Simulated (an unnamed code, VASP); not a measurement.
## One calculation of CsH, two programs

```
Cs H
1.0
    -0.01165    3.48352    3.48352
     3.48352   -0.01165    3.48352
     3.48352    3.48352   -0.01165
Cs H
1 1
Direct
  0.00000 0.00000 0.00000
  0.25000 0.25000 0.25000
```

Change from the starting cell: shear_111 strain -0.5%.

Alike in both runs: task single point; functional HSE06; k mesh 4 × 4 × 4; no spin polarisation.

|  | VASP | unnamed code |
| --- | --- | --- |
| version | VASP 6.6.1 | unnamed code |
| potentials or method | VASP PAW PBE potentials, release 64 (Cs_sv, H) | plane waves, PAW |
| plane-wave cutoff (eV) | 520 | 420 |
| occupations | gaussian, width 0.01 eV | fixed |
| valence electrons in the cell | 10 | 10 |

```csv
,VASP,unnamed code,unnamed code less VASP
gap on the k mesh at the Fermi level (eV),3.78,3.78,+0.001
pressure (GPa),0.0,0.0,+0.01
rms of the force components (eV/Å),0.004,0.004,0.0000
```

Atom by atom the forces differ by 0.000 eV/Å (rms over components). The unnamed code's warnings: stress exchange threshold loose, stress scf threshold loose.

Neither program's run includes spin-orbit coupling.

Time and hardware:

|  | VASP | unnamed code |
| --- | --- | --- |
| wall time | not given | 42 s |
| run on | 1 core | 2 threads |
| processor | Intel Xeon 6975P-C (Granite Rapids) | Intel Xeon Platinum 8375C (Ice Lake) |
| launch command | `mpirun -np 1 vasp_std > vasp.out` | `dft run input.yaml --threads 2 --pin off --max-ram 2211MiB --backend cpu --events-out ev --progress --plain --runs-dir out` |

Each run was timed once on a shared host, so it is rough. A run may also have computed things that aren't shown. The unnamed code was a development build. These times show the scale of the cost.
